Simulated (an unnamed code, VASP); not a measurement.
# One calculation of Ca, two programs

```
Ca
1.0
     0.00000    2.72115    2.72115
     2.72115    0.00000    2.72115
     2.72115    2.72115    0.00000
Ca
1
Direct
  0.00000 0.00000 0.00000
```

Alike in both runs: task single point; functional LDA; k mesh 14 × 14 × 14; occupations gaussian, width 0.1 eV; no spin polarisation.

|  | VASP | unnamed code |
| --- | --- | --- |
| version | VASP 6.6.1 | unnamed code |
| potentials or method | VASP PAW LDA potentials, release 64 (Ca_sv), cutoff 520 eV | scalar-relativistic, plane waves, PAW |
| valence electrons in the cell | 10 | 10 |

```csv
,VASP,unnamed code,unnamed code less VASP
gap on the k mesh at the Fermi level (eV),none,none,-
pressure (GPa),-1.0,-1.0,0.00
```

LDA's correlation is that of Perdew and Zunger in VASP and of Perdew and Wang (1992) in the unnamed code. A gap of «none» marks a metal or a gap that the smearing closes.

How long it took:

- unnamed code: 0.69 s of wall time on 4 threads of an Arm Neoverse V2, started by `dft run input.yaml --threads 4 --pin off --max-ram 10240MiB --backend cpu --events-out ev --progress --plain --runs-dir out`.

Each run was timed once on a shared host, so it is rough. A time includes anything else that the run computed. The unnamed code was a development build. These times show the scale of the cost.
